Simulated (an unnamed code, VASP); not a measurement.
Li2O in VASP and in the unnamed code

The input INCAR:

```
SYSTEM = Li2O
PREC     = Accurate       ! precision mode
ENCUT    = 750            ! plane-wave cutoff, eV
EDIFF    = 1E-6           ! SCF threshold, eV
ISMEAR   = 0              ! smearing method
SIGMA    = 0.1            ! smearing width, eV
LREAL    = .FALSE.        ! projectors in reciprocal space
LASPH    = .TRUE.         ! aspherical terms in the spheres
NELM     = 120            ! most SCF steps
ALGO     = Normal         ! electronic algorithm
ISIF     = 2              ! what is computed and relaxed
LWAVE    = .FALSE.        ! write WAVECAR
LCHARG   = .TRUE.         ! write CHGCAR
GGA      = PE             ! functional
LELF     = .TRUE.         ! ELF
LVHAR    = .TRUE.       
NBANDS   = 13             ! bands
GGA_COMPAT= .FALSE.
```

File KPOINTS:

```
Automatic mesh
0
G
  6 6 6
  0 0 0
```

File POSCAR:

```
Li2O
1.0
    2.7520116093     -1.5910785745      0.0000000000
    2.7520116093      1.5910785745      0.0000000000
   -1.9035139481      0.0000000000      2.9033621654
Li O
2 1
Direct
    0.7405239680      0.7405239680      0.2194557276
    0.2594760320      0.2594760320      0.7805442724
    0.0000000000      0.0000000000      0.0000000000
```

Input for the unnamed code:

```yaml
crystal:
  lattice:
    - [2.7520116093, -1.5910785745, 0.0]
    - [2.7520116093, 1.5910785745, 0.0]
    - [-1.9035139481, 0.0, 2.9033621654]
  atoms:
    - { symbol: Li, position: [0.740523968, 0.740523968, 0.2194557276] }
    - { symbol: Li, position: [0.259476032, 0.259476032, 0.7805442724] }
    - { symbol: O, position: [0.0, 0.0, 0.0] }
basis:
  ecutwfc: 420
kpoints:
  mp_grid: { grid: [6, 6, 6] }
hamiltonian:
  xc: pbe
scf:
  occupations: { method: gaussian, width: 0.1 }
  lower_state_search: "off"
output:
  forces: true
  stress: true
  eigenvalues: true
```

Change from the starting cell: species swapped into the CrBr2 type (C2/m, No. 12).

Alike in both runs: task single point; functional PBE; k mesh 6 × 6 × 6; occupations gaussian, width 0.1 eV; no spin polarisation.

```csv
,VASP,unnamed code
version,VASP 6.6.1,unnamed code
potentials or method,"VASP PAW PBE potentials, release 64 (Li_sv, O), cutoff 750 eV","scalar-relativistic, plane waves, PAW"
valence electrons in the cell,12,12
```

|  | VASP | unnamed code | unnamed code less VASP |
| --- | --- | --- | --- |
| gap on the k mesh at the Fermi level (eV) | 4.71 | 4.71 | -0.001 |
| least direct gap on the mesh (eV) | 4.71 | 4.71 | -0.001 |
| pressure (GPa) | 0.4 | 0.6 | +0.21 |
| traceless stress, the component that is largest in VASP (GPa) | -4.82 | -4.75 | +0.078 |
| rms of the force components (eV/Å) | 0.195 | 0.189 | -0.0057 |

Atom by atom the forces differ by 0.006 eV/Å (rms over components).

Run times:

- unnamed code: 0.94 s of wall time on 1 thread of an Arm Neoverse V2, started by `dft run input.yaml --threads 1 --pin off --max-ram 2560MiB --backend cpu --events-out ev --progress --plain --runs-dir out`.

Each time is that of a single run on a shared host, so it is rough. A run may also have computed things that aren't shown. The unnamed code was a development build. These times show the scale of the cost.
